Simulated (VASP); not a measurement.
# CaB2 (P6/mmm) in VASP: notebook

CaB2 is run at these levels: PBEsol; tasks: relaxation of shape and atoms at fixed volume.

Program: VASP 6.6.1. These are calculated values, not measurements. Logs are shortened: lines on timing, memory, paths and dates and some standing lists are left out, and cuts for length are marked.

### 1 The cell of the first run

Symmetry: P6/mmm, No. 191, hexagonal system. Conventional cell: a = 3.221 Å, b = 3.221 Å, c = 4.051 Å, α = 90.00°, β = 90.00°, γ = 120.00°. Within 3.6 Å of Ca (site symmetry 6/mmm) lie 12 B at 2.75 Å and 6 Ca at 3.22 Å. B (site symmetry -6m2) has 3 B at 1.86 Å within 2.5 Å.

### 2 Relaxation of shape and atoms at fixed volume, PBEsol (volume scaled by 1.020)

INCAR reads:

```
ALGO = Normal ; EDIFF = 1E-7
EDIFFG = -0.01 ; ENCUT = 600
GGA = PS ; IBRION = 2
ISIF = 4 ; ISMEAR = 0
LASPH = T ; LCHARG = F
LREAL = F ; LWAVE = F
NELM = 80 ; NSW = 60
PREC = Accurate ; SIGMA = 0.05
```

KPOINTS reads:

```
k-points
0
Gamma
  12 12 8
```

POSCAR reads:

```
CaB2
1.0
    3.2207563177      0.0000000000      0.0000000000
   -1.6103781588      2.7892567905      0.0000000000
    0.0000000000      0.0000000000      4.0510655728
Ca B
1 2
Direct
    0.0000000000      0.0000000000      0.0000000000
    0.3333333333      0.6666666667      0.5000000000
    0.6666666667      0.3333333333      0.5000000000
```

Potentials or basis: VASP PAW PBE potentials, release 64 (Ca_sv, B).

Run with:

```console
> cat potpaw_PBE.64/Ca_sv/POTCAR potpaw_PBE.64/B/POTCAR > POTCAR
> mpirun -np 1 vasp_std > vasp.out
```

OUTCAR:

```text
EDIFF = 1E-7
   EDIFFG = -0.01
   ENCUT = 600
   GGA = PS
   IBRION = 2
   ISIF = 4
   ISMEAR = 0
   LASPH = T
   LREAL = F
   NELM = 80
   NSW = 60
   PREC = Accurate

 ion  position               nearest neighbor table
   1  0.000  0.000  0.000-
   2  0.333  0.667  0.500-   3 1.86   3 1.86   3 1.86
   3  0.667  0.333  0.500-   2 1.86   2 1.86   2 1.86

  LATTYP: Found a hexagonal cell.
 ALAT       =     3.2207563177
 C/A-ratio  =     1.2577994648

  Lattice vectors:

 A1 = (   3.2207563177,   0.0000000000,   0.0000000000)
 A2 = (  -1.6103781588,   2.7892567905,   0.0000000000)
 A3 = (   0.0000000000,   0.0000000000,   4.0510655728)

Analysis of symmetry for initial positions (statically):
=====================================================================
 Subroutine PRICEL returns:
 Original cell was already a primitive cell.

 Routine SETGRP: Setting up the symmetry group for a
 hexagonal supercell.

 Subroutine GETGRP returns: Found 24 space group operations
 (whereof 24 operations were pure point group operations)
 out of a pool of 24 trial point group operations.

The static configuration has the point symmetry D_6h.

Analysis of symmetry for dynamics (positions and initial velocities):
=====================================================================
 Subroutine PRICEL returns:
 Original cell was already a primitive cell.

 Routine SETGRP: Setting up the symmetry group for a
 hexagonal supercell.

 Subroutine GETGRP returns: Found 24 space group operations
 (whereof 24 operations were pure point group operations)
 out of a pool of 24 trial point group operations.

The dynamic configuration has the point symmetry D_6h.

 Subroutine INISYM returns: Found 24 space group operations
 (whereof 24 operations are pure point group operations),
 and found     1 'primitive' translations

----------------------------------------------------------------------------------------

                                     Primitive cell

  volume of cell :      36.3928

  direct lattice vectors                    reciprocal lattice vectors
     3.220756318  0.000000000  0.000000000     0.310486079  0.179259221  0.000000000
    -1.610378159  2.789256791  0.000000000     0.000000000  0.358518442  0.000000000
     0.000000000  0.000000000  4.051065573     0.000000000  0.000000000  0.246848633

  length of vectors
     3.220756318  3.220756318  4.051065573     0.358518442  0.358518442  0.246848633

  position of ions in fractional coordinates (direct lattice)
     0.000000000  0.000000000  0.000000000
     0.333333333  0.666666667  0.500000000
     0.666666667  0.333333333  0.500000000

  ion indices of the primitive-cell ions
   primitive index   ion index
                 1           1
                 2           2
                 3           3

----------------------------------------------------------------------------------------

 KPOINTS: k-points

Automatic generation of k-mesh.
 Grid dimensions read from file:
 generate k-points for:   12   12    8

 Generating k-lattice:

  Cartesian coordinates                     Fractional coordinates (reciprocal lattice)
     0.025873840  0.014938268  0.000000000     0.083333333  0.000000000  0.000000000
     0.000000000  0.029876537  0.000000000     0.000000000  0.083333333  0.000000000
     0.000000000  0.000000000  0.030856079     0.000000000  0.000000000  0.125000000

  Length of vectors
     0.029876537  0.029876537  0.030856079

  Shift w.r.t. Gamma in fractional coordinates (k-lattice)
     0.000000000  0.000000000  0.000000000

 Subroutine IBZKPT returns following result:
 ===========================================

 Found     95 irreducible k-points:

 Following reciprocal coordinates:
            Coordinates               Weight
  0.000000  0.000000  0.000000      1.000000
  0.083333 -0.000000  0.000000      6.000000
  0.166667 -0.000000  0.000000      6.000000
  0.250000 -0.000000  0.000000      6.000000
  0.333333 -0.000000  0.000000      6.000000
  0.416667 -0.000000  0.000000      6.000000
[... 16 lines left out ...]
  0.250000 -0.000000  0.125000     12.000000
  0.333333 -0.000000  0.125000     12.000000
 [... further k-points ...]
   k-points           NKPTS =     95   k-points in BZ     NKDIM =     95   number of bands    NBANDS=     12
   number of dos      NEDOS =    301   number of ions     NIONS =      3
   total plane-waves  NPLWV =  25088
   dimension x,y,z NGX =    28 NGY =   28 NGZ =   32
   dimension x,y,z NGXF=    56 NGYF=   56 NGZF=   64
   ions per type =               1   2
   NGX,Y,Z   is equivalent  to a cutoff of  14.45, 14.45, 13.13 a.u.
   NGXF,Y,Z  is equivalent  to a cutoff of  28.91, 28.91, 26.26 a.u.
 SYSTEM =  unknown system
   PREC   = accura    normal or accurate (medium, high low for compatibility)
   ISTART =      0    job   : 0-new  1-cont  2-samecut
   ICHARG =      2    charge: 1-file 2-atom 10-const
   ISPIN  =      1    spin polarized calculation?
   LNONCOLLINEAR =      F non collinear calculations
   LSORBIT =      F    spin-orbit coupling
   LASPH  =      T    aspherical Exc in radial PAW
   ENCUT  =  600.0 eV  44.10 Ry    6.64 a.u.   6.43  6.43  8.09*2*pi/ulx,y,z
   NELM   =     80;   NELMIN=  2; NELMDL= -5     # of ELM steps
   EDIFF  = 0.1E-06   stopping-criterion for ELM
   LREAL  =      F    real-space projection
   EDIFFG = -.1E-01   stopping-criterion for IOM
   NSW    =     60    number of steps for IOM
   IBRION =      2    ionic relax: 0-MD 1-quasi-New 2-CG
   NFREE  =      1    steps in history (QN), initial steepest desc. (CG)
   ISIF   =      4    stress and relaxation
   ISYM   =      2    0-nonsym 1-usesym 2-fastsym
   POTIM  = 0.5000    time-step for ionic-motion
   TEBEG  =    0.0;   TEEND  =   0.0 temperature during run
   PSTRESS=    0.0 pullay stress
   NELECT =      16.0000    total number of electrons
   NUPDOWN=      -1.0000    fix difference up-down
   EMIN   =  10.00;   EMAX   =-10.00  energy-range for DOS
   EFERMI =   0.00;   METHOD = LEGACY
   ISMEAR =     0;   SIGMA  =   0.05  broadening in eV -4-tet -1-fermi 0-gaus
   EFERMI_NEDOS =   21; number of points for ismear=-14 and -15
   IALGO  =     38    algorithm
   IMIX   =      4    mixing-type and parameters
     AMIX     =   0.40;   BMIX     =  1.00
     AMIX_MAG =   1.60;   BMIX_MAG =  1.00
  volume/ion in A,a.u.               =      12.13        81.86
  Fermi-wavevector in a.u.,A,eV,Ry     =   1.244829  2.352385 21.083569  1.549599
  Thomas-Fermi vector in A             =   2.379078
   LORBIT       =      0    0 simple, 1 ext, 2 COOP (PROOUT), +10 PAW based schemes
   GGA     = PS    functional components
   LHFCALC =     F    Hartree Fock is set to
   AEXX    =    0.0000 exact exchange contribution
   IVDW    =     0    specifies the selected vdW correction
   LEPSILON=     F    determine dielectric tensor
   LRPA    =     F    only Hartree local field effects (RPA)
 conjugate gradient relaxation of ions
 non-spin polarized calculation
 Gauss-broadening in eV      SIGMA  =   0.05
  energy-cutoff  :      600.00
  volume of cell :       36.39
 maximum number of plane-waves:      1240
 NGX is ok and might be reduce to    28
   NGX = 13   NGY = 13   NGZ = 17

--------------------------------------- Ionic step        1  -------------------------------------------

 number of electron      16.0000000 magnetization

 Free energy of the ion-electron system (eV)
  ---------------------------------------------------
  ext. energy  EPLUGINS =         0.00000000
  ---------------------------------------------------
  free energy    TOTEN  =       -16.70874682 eV

  energy without entropy =      -16.70707309  energy(sigma->0) =      -16.70790995

------------------------ aborting loop because EDIFF is reached ----------------------------------------

  FORCE on cell =-STRESS in cart. coord.  units (eV):
  Direction    XX          YY          ZZ          XY          YZ          ZX
  --------------------------------------------------------------------------------------
  -------------------------------------------------------------------------------------
  Total       -0.4890189     -0.4890189     -0.4113251     -0.0000000      0.0000000      0.0000000
  in kB      -21.5288391    -21.5288391    -18.1084019     -0.0000000      0.0000000      0.0000000
  external PRESSURE =     -20.3886933 kB  Pullay stress =       0.0000000 kB

 VOLUME and BASIS-vectors are now :
 -----------------------------------------------------------------------------
  energy-cutoff  :      600.00
  volume of cell :       36.39
      direct lattice vectors                 reciprocal lattice vectors
     3.220756318  0.000000000  0.000000000     0.310486079  0.179259221  0.000000000
    -1.610378159  2.789256791  0.000000000     0.000000000  0.358518442  0.000000000
     0.000000000  0.000000000  4.051065573     0.000000000  0.000000000  0.246848633

 POSITION                                       TOTAL-FORCE (eV/Angst)
 -----------------------------------------------------------------------------------
      0.00000      0.00000      0.00000         0.000000      0.000000      0.000000
     -0.00000      1.85950      2.02553        -0.000000      0.000000      0.000000
      1.61038      0.92975      2.02553         0.000000     -0.000000      0.000000
 -----------------------------------------------------------------------------------
    total drift:                               -0.000000      0.000000      0.000000

  FREE ENERGIE OF THE ION-ELECTRON SYSTEM (eV)
  ---------------------------------------------------
  free  energy   TOTEN  =       -16.7087468176 eV

  energy  without entropy=      -16.7070730853  energy(sigma->0) =      -16.70790995

--------------------------------------- Ionic step        2  -------------------------------------------

 number of electron      16.0000000 magnetization

 Free energy of the ion-electron system (eV)
  ---------------------------------------------------
  ext. energy  EPLUGINS =         0.00000000
  ---------------------------------------------------
  free energy    TOTEN  =       -16.70878448 eV

  energy without entropy =      -16.70706484  energy(sigma->0) =      -16.70792466

 E-fermi :   4.5798     XC(G=0): -10.9764

 val. band max:        4.5588385614   @ k =   0.0833   0.0833   0.2500
 cond. band min:       4.5862494044   @ k =   0.4167  -0.0000   0.5000
 fundamental gap:      0.0274108430
 Fermi energy:         4.5797863515

 k-point     1 :       0.0000    0.0000    0.0000
  band No.  band energies     occupation
      1     -34.8650      2.00000
      2     -15.9624      2.00000
      3     -15.7254      2.00000
      4     -15.7254      2.00000
      5      -5.8147      2.00000
      6       2.8378      2.00000
      7       4.9431      0.00000
      8       4.9716      0.00000
      9       4.9716      0.00000
     10      10.0616      0.00000
     11      10.0616      0.00000
     12      10.9077      0.00000

 k-point     2 :       0.0833   -0.0000    0.0000
  band No.  band energies     occupation
      1     -34.8571      2.00000
      2     -15.9513      2.00000
      3     -15.7832      2.00000
      4     -15.7373      2.00000
      5      -5.6927      2.00000
      6       2.8430      2.00000
      7       4.4791      1.99558
      8       4.8454      0.00000
      9       5.1003      0.00000
     10       9.6683      0.00000
     11       9.9920      0.00000
     12      10.8311      0.00000
[... 301 lines left out ...]
 k-point    23 :       0.2500   -0.0000    0.1250
  band No.  band energies     occupation
      1     -34.8051      2.00000
      2     -16.1393      2.00000
      3     -15.8978      2.00000
      4     -15.8123      2.00000
      5      -4.6792      2.00000
      6       1.9228      2.00000
      7       2.6918      2.00000
      8       4.0794      2.00000
      9       6.0601      0.00000
     10       8.4029      0.00000
     11      10.0872      0.00000
     12      10.1527      0.00000

 k-point    24 :       0.3333   -0.0000    0.1250
  band No.  band energies     occupation
      1     -34.7753      2.00000
      2     -16.3347      2.00000
      3     -15.8554      2.00000
      4     -15.8531      2.00000
      5      -3.9524      2.00000
      6       0.5613      2.00000
      7       2.9380      2.00000
      8       3.6943      2.00000
      9       5.7780      0.00000
     10       8.4699      0.00000
     11       9.7175      0.00000
     12      10.2432      0.00000

 [... further k-points ...]

------------------------ aborting loop because EDIFF is reached ----------------------------------------

  FORCE on cell =-STRESS in cart. coord.  units (eV):
  Direction    XX          YY          ZZ          XY          YZ          ZX
  --------------------------------------------------------------------------------------
  -------------------------------------------------------------------------------------
  Total       -0.4657880     -0.4657880     -0.4525183     -0.0000000     -0.0000000     -0.0000000
  in kB      -20.5061081    -20.5061081    -19.9219133     -0.0000000     -0.0000000     -0.0000000
  external PRESSURE =     -20.3113765 kB  Pullay stress =       0.0000000 kB

 VOLUME and BASIS-vectors are now :
 -----------------------------------------------------------------------------
  energy-cutoff  :      600.00
  volume of cell :       36.39
      direct lattice vectors                 reciprocal lattice vectors
     3.219415553 -0.000000000  0.000000000     0.310615385  0.179333876 -0.000000000
    -1.609707777  2.788095655 -0.000000000     0.000000000  0.358667752 -0.000000000
     0.000000000  0.000000000  4.054440505     0.000000000  0.000000000  0.246643155

 POSITION                                       TOTAL-FORCE (eV/Angst)
 -----------------------------------------------------------------------------------
      0.00000     -0.00000      0.00000        -0.000000     -0.000000      0.000000
     -0.00000      1.85873      2.02722         0.000000      0.000000     -0.000000
      1.60971      0.92937      2.02722        -0.000000     -0.000000      0.000000
 -----------------------------------------------------------------------------------
    total drift:                               -0.000000      0.000000      0.000000

  FREE ENERGIE OF THE ION-ELECTRON SYSTEM (eV)
  ---------------------------------------------------
  free  energy   TOTEN  =       -16.7087844839 eV

  energy  without entropy=      -16.7070648387  energy(sigma->0) =      -16.70792466

 reached required accuracy - stopping structural energy minimisation
```

Wall time 73 s (1 thread of Intel Xeon 6975P-C, shared host); peak memory 0.21 GiB.

What came out:

| Property | Result |
| --- | --- |
| Free energy | -16.7088 eV |
| Energy gained by relaxing | 0.0 meV/atom |
| Ionic steps | 2 |
| Pressure after relaxing | -2.0 GPa |
| Band gap on the k mesh | zero (band 8 reaches 5.56 eV, above the bottom of band 9 at 3.92 eV) |

Final structure:
```
Ca B
1.0
     3.21942    0.00000    0.00000
    -1.60971    2.78810    0.00000
     0.00000    0.00000    4.05444
Ca B
1 2
Direct
  0.00000 0.00000 0.00000
  0.33333 0.66667 0.50000
  0.66667 0.33333 0.50000
```

Caveat: the PAW data sets were made with another functional, which shifts forces and pressure a little.

### 3 Relaxation of shape and atoms at fixed volume, PBEsol (volume scaled by 1.040)

INCAR reads:

```
SYSTEM = CaB2
PREC = Accurate
ENCUT = 600
EDIFF = 1E-6
ISMEAR = 0
SIGMA = 0.05
LREAL = .False.
LASPH = .True.
NELM = 60
ALGO = Normal
ISIF = 4
LWAVE = .False.
LCHARG = .False.
GGA = PS
IBRION = 2
NSW = 60
EDIFFG = -0.01
```

KPOINTS reads:

```
regular mesh
0
Gamma
  12 12 8
  0 0 0
```

POSCAR reads:

```
CaB2
1.0
    3.2405818812      0.0000000000      0.0000000000
   -1.6202909406      2.8064262321      0.0000000000
    0.0000000000      0.0000000000      4.0801128608
Ca B
1 2
Direct
    0.0000000000      0.0000000000      0.0000000000
    0.3333333333      0.6666666667      0.5000000000
    0.6666666667      0.3333333333      0.5000000000
```

Potentials or basis: VASP PAW PBE potentials, release 64 (Ca_sv, B).

Run with:

```console
> cat potpaw_PBE.64/Ca_sv/POTCAR potpaw_PBE.64/B/POTCAR > POTCAR
> mpirun -np 1 vasp_std > vasp.out
```

Run time: 74 s. Hardware: 1 thread of Intel Xeon 6975P-C, shared host; peak memory 0.21 GiB.

Results (log left out):

```
Free energy               : -16.6950 eV
Energy gained by relaxing : 0.0 meV/atom
Ionic steps               : 2
Pressure after relaxing   : -4.3 GPa
Band gap on the k mesh    : zero (band 8 reaches 5.42 eV, above the bottom of band 9 at 3.77 eV)
```

Final structure:
```cif
data_structure
_symmetry_space_group_name_H-M 'P 1'
_symmetry_Int_Tables_number 1
_cell_length_a 3.2394
_cell_length_b 3.2394
_cell_length_c 4.0832
_cell_angle_alpha 90.000
_cell_angle_beta 90.000
_cell_angle_gamma 120.000
_cell_volume 37.11
loop_
_atom_site_label
_atom_site_type_symbol
_atom_site_fract_x
_atom_site_fract_y
_atom_site_fract_z
_atom_site_occupancy
Ca1 Ca 0.00000 0.00000 0.00000 1
B1 B 0.33333 0.66667 0.50000 1
B2 B 0.66667 0.33333 0.50000 1
```

Levels at points of the mesh, in eV from the Fermi level:
```tsv
k point	band 6	band 7	band 8	band 9	band 10	band 11
(0.00, 0.00, 0.00)	-1.75	0.34	0.39	0.39	5.40	5.40
(0.50, 0.00, 0.00)	-6.29	-1.36	-1.13	0.98	3.14	5.28
(0.00, 0.00, 0.50)	-4.66	0.96	0.96	3.38	4.10	4.10
(0.50, 0.00, 0.50)	-5.42	-1.65	-0.87	-0.69	5.24	5.52
```

Caveat: the PAW data sets were made with another functional, which shifts forces and pressure a little.
